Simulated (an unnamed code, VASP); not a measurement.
**One calculation of ScAlN2, two programs**

The input INCAR:

```
SYSTEM = ScAlN2
ALGO     = Normal         ! electronic algorithm
EDIFF    = 1E-6           ! SCF threshold, eV
ENCUT    = 600            ! plane-wave cutoff, eV
GGA      = PE             ! functional
GGA_COMPAT= .FALSE.      
ISIF     = 2              ! what is computed and relaxed
ISMEAR   = 0              ! smearing method
LASPH    = .TRUE.         ! aspherical terms in the spheres
LCHARG   = .FALSE.        ! write CHGCAR
LREAL    = .FALSE.        ! projectors in reciprocal space
LWAVE    = .FALSE.        ! write WAVECAR
NBANDS   = 62             ! bands
NELM     = 120            ! most SCF steps
PREC     = Accurate       ! precision mode
SIGMA    = 0.1            ! smearing width, eV
```

Contents of KPOINTS:

```
k-points
0
G
  4 4 4
  0 0 0
```

File POSCAR:

```
ScAlN2
1.0
    5.7879064537      0.0000000000      0.0000000000
    0.0000000000      6.7725937914      0.0000000000
    0.0000000000      0.0000000000      5.0514285796
Sc Al N
4 4 8
Direct
    0.4072016921      0.1240840389      0.4810293701
    0.9072016921      0.3759159611      0.4810293701
    0.0927983079      0.6240840389      0.9810293701
    0.5927983079      0.8759159611      0.9810293701
    0.4236209898      0.6261973249      0.4964837064
    0.5763790102      0.3738026751      0.9964837064
    0.9236209898      0.8738026751      0.4964837064
    0.0763790102      0.1261973249      0.9964837064
    0.4382336866      0.6101761948      0.8729948894
    0.5617663134      0.3898238052      0.3729948894
    0.5984842434      0.8598752081      0.4074920340
    0.4015157566      0.1401247919      0.9074920340
    0.9382336866      0.8898238052      0.8729948894
    0.0617663134      0.1101761948      0.3729948894
    0.9015157566      0.3598752081      0.9074920340
    0.0984842434      0.6401247919      0.4074920340
```

Input for the unnamed code:

```yaml
crystal:
  lattice:
    - [5.7879064537, 0.0, 0.0]
    - [0.0, 6.7725937914, 0.0]
    - [0.0, 0.0, 5.0514285796]
  atoms:
    - { symbol: Sc, position: [0.4072016921, 0.1240840389, 0.4810293701] }
    - { symbol: Sc, position: [0.9072016921, 0.3759159611, 0.4810293701] }
    - { symbol: Sc, position: [0.0927983079, 0.6240840389, 0.9810293701] }
    - { symbol: Sc, position: [0.5927983079, 0.8759159611, 0.9810293701] }
    - { symbol: Al, position: [0.4236209898, 0.6261973249, 0.4964837064] }
    - { symbol: Al, position: [0.5763790102, 0.3738026751, 0.9964837064] }
    - { symbol: Al, position: [0.9236209898, 0.8738026751, 0.4964837064] }
    - { symbol: Al, position: [0.0763790102, 0.1261973249, 0.9964837064] }
    - { symbol: "N", position: [0.4382336866, 0.6101761948, 0.8729948894] }
    - { symbol: "N", position: [0.5617663134, 0.3898238052, 0.3729948894] }
    - { symbol: "N", position: [0.5984842434, 0.8598752081, 0.407492034] }
    - { symbol: "N", position: [0.4015157566, 0.1401247919, 0.907492034] }
    - { symbol: "N", position: [0.9382336866, 0.8898238052, 0.8729948894] }
    - { symbol: "N", position: [0.0617663134, 0.1101761948, 0.3729948894] }
    - { symbol: "N", position: [0.9015157566, 0.3598752081, 0.907492034] }
    - { symbol: "N", position: [0.0984842434, 0.6401247919, 0.407492034] }
basis:
  ecutwfc: 420
kpoints:
  mp_grid: { grid: [4, 4, 4] }
hamiltonian:
  xc: pbe
scf:
  occupations: { method: gaussian, width: 0.1 }
  lower_state_search: "off"
output:
  forces: true
  stress: true
  eigenvalues: true
```

Alike in both runs: task single point; functional PBE; k mesh 4 × 4 × 4; occupations gaussian, width 0.1 eV; no spin polarisation.

```csv
,VASP,unnamed code
version,VASP 6.6.1,unnamed code
potentials or method,"VASP PAW PBE potentials, release 64 (Sc_sv, Al, N)","scalar-relativistic, plane waves, PAW"
plane-wave cutoff (eV),600,420
valence electrons in the cell,96,96
```

|  | VASP | unnamed code | unnamed code less VASP |
| --- | --- | --- | --- |
| gap on the k mesh at the Fermi level (eV) | 3.06 | 3.07 | +0.011 |
| least direct gap on the mesh (eV) | 3.13 | 3.14 | +0.010 |
| pressure (GPa) | -0.1 | -0.3 | -0.22 |
| traceless stress, the component that is largest in VASP (GPa) | -0.23 | -0.20 | +0.031 |
| rms of the force components (eV/Å) | 0.039 | 0.014 | -0.0253 |

Atom by atom the forces differ by 0.030 eV/Å (rms over components). The functional is the same, so the differences come from potentials, cutoffs and numerics.

Cost of the runs:

|  | unnamed code | VASP |
| --- | --- | --- |
| wall time | 13 s | not given |
| run on | 1 thread | 1 core |
| processor | Intel Xeon 6975P-C (Granite Rapids) | virtual AMD Turin |
| launch command | `dft run input.yaml --threads 1 --pin off --max-ram 2560MiB --backend cpu --events-out ev --progress --plain --runs-dir out` | `mpirun -np 1 vasp_std > vasp.out` |

Each time is that of a single run on a host shared with other jobs, which can slow it. A run may also have computed things that aren't shown. The unnamed code was a development build. These times show the scale of the cost.
